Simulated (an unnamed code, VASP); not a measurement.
# La3GeI3: VASP beside the unnamed code

File INCAR:

```
SYSTEM = La3GeI3
PREC = Accurate ; ENCUT = 520
EDIFF = 1E-8 ; ISMEAR = -1
SIGMA = 0.05 ; LREAL = Auto
LASPH = .True. ; NELM = 60
ALGO = Normal ; ISIF = 2
LWAVE = .False. ; LCHARG = .False.
GGA = PE ; LEFG = .True.
NBANDS = 156 ; KPAR = 4
```

The input KPOINTS:

```
Automatic mesh
0
Gamma
  4 4 4
  0 0 0
```

POSCAR

```
La3GeI3
1.0
   -6.3018000000      6.3018000000      6.3018000000
    6.3018000000     -6.3018000000      6.3018000000
    6.3018000000      6.3018000000     -6.3018000000
La Ge I
12 4 12
Direct
    0.2619400000      0.7500000000      0.2380600000
    0.7500000000      0.0119400000      0.4880600000
    0.0119400000      0.0238800000      0.2619400000
    0.0238800000      0.2619400000      0.0119400000
    0.2380600000      0.4761200000      0.4880600000
    0.7500000000      0.2380600000      0.2619400000
    0.4880600000      0.7500000000      0.0119400000
    0.4761200000      0.4880600000      0.2380600000
    0.2380600000      0.2619400000      0.7500000000
    0.2619400000      0.0119400000      0.0238800000
    0.4880600000      0.2380600000      0.4761200000
    0.0119400000      0.4880600000      0.7500000000
    0.5000000000      0.0000000000      0.2500000000
    0.0000000000      0.2500000000      0.5000000000
    0.2500000000      0.2500000000      0.2500000000
    0.2500000000      0.5000000000      0.0000000000
    0.2500000000      0.9905900000      0.5094100000
    0.9905900000      0.9811800000      0.7405900000
    0.9811800000      0.7405900000      0.9905900000
    0.7405900000      0.2500000000      0.7594100000
    0.2500000000      0.7594100000      0.7405900000
    0.5094100000      0.2500000000      0.9905900000
    0.5188200000      0.5094100000      0.7594100000
    0.7594100000      0.5188200000      0.5094100000
    0.7405900000      0.9905900000      0.9811800000
    0.7594100000      0.7405900000      0.2500000000
    0.9905900000      0.5094100000      0.2500000000
    0.5094100000      0.7594100000      0.5188200000
```

Input for the unnamed code:

```yaml
crystal:
  lattice:
    - [-6.3018, 6.3018, 6.3018]
    - [6.3018, -6.3018, 6.3018]
    - [6.3018, 6.3018, -6.3018]
  atoms:
    - { symbol: La, position: [0.26194, 0.75, 0.23806] }
    - { symbol: La, position: [0.75, 0.01194, 0.48806] }
    - { symbol: La, position: [0.01194, 0.02388, 0.26194] }
    - { symbol: La, position: [0.02388, 0.26194, 0.01194] }
    - { symbol: La, position: [0.23806, 0.47612, 0.48806] }
    - { symbol: La, position: [0.75, 0.23806, 0.26194] }
    - { symbol: La, position: [0.48806, 0.75, 0.01194] }
    - { symbol: La, position: [0.47612, 0.48806, 0.23806] }
    - { symbol: La, position: [0.23806, 0.26194, 0.75] }
    - { symbol: La, position: [0.26194, 0.01194, 0.02388] }
    - { symbol: La, position: [0.48806, 0.23806, 0.47612] }
    - { symbol: La, position: [0.01194, 0.48806, 0.75] }
    - { symbol: Ge, position: [0.5, 0.0, 0.25] }
    - { symbol: Ge, position: [0.0, 0.25, 0.5] }
    - { symbol: Ge, position: [0.25, 0.25, 0.25] }
    - { symbol: Ge, position: [0.25, 0.5, 0.0] }
    - { symbol: I, position: [0.25, 0.99059, 0.50941] }
    - { symbol: I, position: [0.99059, 0.98118, 0.74059] }
    - { symbol: I, position: [0.98118, 0.74059, 0.99059] }
    - { symbol: I, position: [0.74059, 0.25, 0.75941] }
    - { symbol: I, position: [0.25, 0.75941, 0.74059] }
    - { symbol: I, position: [0.50941, 0.25, 0.99059] }
    - { symbol: I, position: [0.51882, 0.50941, 0.75941] }
    - { symbol: I, position: [0.75941, 0.51882, 0.50941] }
    - { symbol: I, position: [0.74059, 0.99059, 0.98118] }
    - { symbol: I, position: [0.75941, 0.74059, 0.25] }
    - { symbol: I, position: [0.99059, 0.50941, 0.25] }
    - { symbol: I, position: [0.50941, 0.75941, 0.51882] }
kpoints:
  mp_grid: { grid: [4, 4, 4] }
scf:
  occupations: { method: fermi_dirac, width: 0.05 }
hamiltonian:
  xc: pbe
  pseudopotentials: { kind: paw }
output:
  forces: true
  stress: true
  populations: true
  efg:
    quadrupole_moments_barn: { La: 0.206, Ge: -0.196, I: -0.68822 }
    contact_densities: true
```

Alike in both runs: task electric field gradients; functional PBE; k mesh 4 × 4 × 4; occupations fermi-dirac, width 0.05 eV; no spin polarisation.

|  | VASP | unnamed code |
| --- | --- | --- |
| version | VASP 6.6.1 | unnamed code |
| potentials or method | VASP PAW PBE potentials, release 64 (La, Ge_d, I) | plane-wave PAW, scalar-relativistic |
| plane-wave cutoff (eV) | 520 | 420 |
| valence electrons in the cell | 272 | 392 |

|  | VASP | unnamed code | unnamed code less VASP |
| --- | --- | --- | --- |
| pressure (GPa) | 1.1 | 1.2 | +0.07 |
| rms of the force components (eV/Å) | 0.089 | 0.089 | -0.0003 |
| size of Vzz on the site where it differs most (V/Å²) | 62.7 | 67.1 | +4.38 |

Atom by atom the forces differ by 0.003 eV/Å (rms over components). VASP's potentials hold 272 valence electrons a cell and the unnamed code's 392, so a difference there can come from the potentials and not from the codes.

Neither program's run includes spin-orbit coupling.

Run times:

- unnamed code: 5.4 min of wall time on 2 threads of an Intel Xeon at 2.5 GHz (Skylake/Cascade Lake), started by `dft run input.yaml --threads 2 --pin off --max-ram 5120MiB --backend cpu --events-out ev --progress --plain --runs-dir out`.

Each run was timed once on a shared host, so it is rough. A run may also have computed things that aren't shown. The unnamed code was a development build. These times show the scale of the cost.
